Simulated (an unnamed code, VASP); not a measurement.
Si: VASP beside the unnamed code

```
Si
1.0
     3.81951    0.00000    0.00000
     0.00000    3.81951    0.00000
     0.00000    0.00000   21.06453
Si
5
Direct
  0.00000 0.50000 0.18989
  0.00000 0.00000 0.25400
  0.50000 0.00000 0.32028
  0.50000 0.50000 0.38285
  0.87500 0.87500 0.43222
```

Alike in both runs: task single point; functional LDA; k mesh 7 × 7 × 1; occupations gaussian, width 0.05 eV; collinear spin.

|  | VASP | unnamed code |
| --- | --- | --- |
| version | VASP 6.6.1 | unnamed code |
| potentials or method | VASP PAW LDA potentials, release 64 (Si), cutoff 520 eV | scalar-relativistic, plane waves, PAW |
| valence electrons in the cell | 20 | 20 |

The unnamed code gave:

* gap on the k mesh at the Fermi level (eV): none
* rms of the force components (eV/Å): 0.440
* net moment per atom (μB): 0.00

Question: Estimate VASP's values.

Answer: gap on the k mesh at the Fermi level (eV): none; rms of the force components (eV/Å): 0.441; net moment per atom (μB): 0.00.

LDA's correlation is that of Perdew and Zunger in VASP and of Perdew and Wang (1992) in the unnamed code. Atom by atom the forces differ by 0.002 eV/Å (rms over components). A gap of «none» marks a metal or a gap that the smearing closes. The unnamed code's warnings: seeded moment not kept.

Cost of the runs:

- unnamed code: 43 s of wall time on 1 thread of an Arm Neoverse V1, started by `dft run input.yaml --threads 1 --pin off --max-ram 3072MiB --backend cpu --events-out ev --progress --plain --runs-dir out`.

Each run was timed once on a host shared with other jobs, which can slow it. A time includes anything else that the run computed. The unnamed code was a development build.
